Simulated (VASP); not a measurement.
**Ti7Cu5Ni4Ag4: single point with PBE**

The system is Ti7Cu5Ni4Ag4.

```
Ti Cu Ni Ag
1.0
     6.71855    0.11106    0.13156
     0.11106    6.66642    0.20494
     0.13156    0.20494    6.49517
Ti Cu Ni Ag
7 5 4 4
Direct
  0.66392 0.18363 0.97112
  0.89331 0.88215 0.88598
  0.35573 0.84075 0.14706
  0.00302 0.62577 0.21558
  0.17194 0.64950 0.80146
  0.22457 0.10301 0.80644
  0.82603 0.14876 0.54764
  0.54532 0.92545 0.67698
  0.68274 0.43082 0.29831
  0.41136 0.11512 0.40934
  0.50807 0.34325 0.64057
  0.01425 0.16527 0.19871
  0.94516 0.37688 0.87022
  0.37781 0.70581 0.47310
  0.86768 0.64578 0.57842
  0.07603 0.90176 0.47979
  0.61003 0.58802 0.89072
  0.72229 0.89249 0.29142
  0.32756 0.38968 0.11616
  0.13719 0.37815 0.52060
```

* Program: VASP 6.6.1
* Task: single point
* Functional: PBE
* Potentials or basis: VASP PAW PBE potentials, release 64 (Ti_sv, Cu, Ni, Ag)
* Cutoff: 520 eV
* k mesh: 1 × 1 × 1, shifted
* Occupations: fermi-dirac, width 0.0801 eV
* Spin: no spin polarisation

* Pressure: 5.2 GPa
* Largest force: 1.648 eV/Å
* Band gap on the k mesh: zero (an odd number of electrons rules out a gap without spin polarisation)

Forces in eV/Å, atoms in the order of the input:
```
Ti  -0.668 -0.588  0.475
Ti   0.087  0.134  0.448
Ti  -0.391  0.575 -0.866
Ti   0.209 -0.382 -0.277
Ti   0.781  0.707 -0.205
Ti  -0.209 -0.065  0.521
Ti  -0.048  0.615  1.077
Cu   0.195 -0.615  1.293
Cu  -0.349  0.250 -0.205
Cu  -0.535 -0.215 -1.136
Cu   0.044  0.904  0.220
Cu   0.165 -0.164 -0.845
Ni   0.236 -0.567  0.101
Ni   1.069 -0.990  0.091
Ni  -1.405 -0.638  0.579
Ni   0.918  0.851 -0.192
Ag  -0.002  0.784  0.311
Ag  -0.530 -0.297 -0.569
Ag  -0.282 -0.369  0.281
Ag   0.713  0.069 -1.101
```

Stress tensor (GPa, compression positive):
```
 4.97 -0.36  0.81
-0.36  5.21 -1.08
 0.81 -1.08  5.30
```

Levels at points of the mesh, in eV from the Fermi level:
| k point | band 107 | band 108 | band 109 | band 110 | band 111 | band 112 | band 113 | band 114 | band 115 | band 116 |
| --- | --- | --- | --- | --- | --- | --- | --- | --- | --- | --- |
| (0.25, 0.25, 0.25) | -0.55 | -0.54 | -0.37 | -0.21 | -0.11 | 0.01 | 0.10 | 0.20 | 0.36 | 0.48 |

Wall time 2.5 min on 1 thread of Intel(R) Xeon(R) Platinum 8488C (Sapphire Rapids) (shared host), peak memory 0.36 GiB.

Caveat: the k points lie up to 0.97 Å⁻¹ apart, too coarse for converged energies and pressures of a metal; the atoms stand as in a frame of molecular dynamics. Spin polarisation is off, so any magnetic state and its effect on volume and gap are missing.
